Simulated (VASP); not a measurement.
Runs of VASP 6.6.1 on CoSn3. The structure is that of space group Fm-3m (No. 225), or close to it. The cells are those of the table. 

```csv
task,spin,cell,k mesh,cutoff (eV),gap on the mesh (eV),pressure (GPa),moment (μB)
single point,off,"a = 5.019 Å, angles 60.0°, 4 atoms",10 × 10 × 10,520,none,(b),-
relaxation of cell and atoms,"collinear, ferromagnetic start","relaxed from a = 4.777 Å, angles 60.0°, 4 atoms",6 × 6 × 6,600,none,-0.1,0.00
single point,"collinear, ferromagnetic start","a = 5.010 Å, angles 60.0°, 4 atoms",6 × 6 × 6,520,none,0.3,(a)
single point,"collinear, ferromagnetic start","a = 4.777 Å, angles 60.0°, 4 atoms",6 × 6 × 6,520,none,12.8,0.62
```

Alike in all rows: level PBE; potentials or basis VASP PAW PBE potentials, release 64 (Sn_d, Co); smearing gaussian 0.1 eV.

Question: Fill in the values left out.

Answer: (a) 1.06; (b) -1.0.

Caveats: spin-orbit coupling is left out, which moves the levels of the heavy elements; the moments typed at the start vanished in this run (at least some runs); the cell stands under pressure (at least some runs).

A k mesh can miss the band edges, and the runs leave out spin-orbit coupling on Sn.

A gap of «none» marks levels without a gap at the run's occupations.

Wall times with 4 atoms in the input: PBE single point (3 runs), 2.1 to 3.8 min each; PBE cell relaxation, 12 min. They ran on one MPI rank of AMD EPYC 7R43 (Zen 3). Launch command: `mpirun -np 1 vasp_std > vasp.out`. This isn't a like-for-like benchmark. The hosts were shared, so the times are rough.
